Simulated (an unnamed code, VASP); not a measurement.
Sr in VASP and in the unnamed code

The input INCAR:

```
SYSTEM = Sr
  PREC = Accurate
  ENCUT = 520
  EDIFF = 1E-7
  ISMEAR = -1
  SIGMA = 0.1
  LREAL = .FALSE.
  LASPH = .TRUE.
  NELM = 100
  ALGO = Normal
  ISIF = 2
  LWAVE = .FALSE.
  LCHARG = .FALSE.
  GGA = CA
  NBANDS = 11
```

KPOINTS

```
Automatic mesh
0
G
  11 11 11
  0 0 0
```

The input POSCAR:

```
Sr
1.0
   -2.2867621618      2.2867621618      2.2867621618
    2.2867621618     -2.2867621618      2.2867621618
    2.2867621618      2.2867621618     -2.2867621618
Sr
1
Direct
    0.0000000000      0.0000000000      0.0000000000
```

Input for the unnamed code:

```yaml
crystal:
  lattice:
    - [-2.2867621618, 2.2867621618, 2.2867621618]
    - [2.2867621618, -2.2867621618, 2.2867621618]
    - [2.2867621618, 2.2867621618, -2.2867621618]
  atoms:
    - { symbol: Sr, position: [0.0, 0.0, 0.0] }
hamiltonian:
  xc: lda
  pseudopotentials:
    kind: paw
    paw:
      Sr: "pseudopotentials/Sr.paw"
basis:
  ecutwfc: 420
  fft_grid_basis: typed
kpoints:
  mp_grid: { grid: [11, 11, 11], shift: [0, 0, 0] }
magnetization:
  spin_polarized: false
scf:
  occupations: { method: fermi_dirac, width: 0.1 }
  lower_state_search: "off"
output:
  stress: true
```

Alike in both runs: task single point; functional LDA; k mesh 11 × 11 × 11; occupations fermi-dirac, width 0.1 eV; no spin polarisation.

|  | VASP | unnamed code |
| --- | --- | --- |
| version | VASP 6.6.1 | unnamed code |
| potentials or method | VASP PAW LDA potentials, release 64 (Sr_sv), cutoff 520 eV | plane waves (420 eV) with PAW, scalar-relativistic |
| valence electrons in the cell | 10 | 10 |

```csv
,VASP,unnamed code,unnamed code less VASP
pressure (GPa),0.0,0.0,0.00
```

LDA's correlation is that of Perdew and Zunger in VASP and of Perdew and Wang (1992) in the unnamed code.
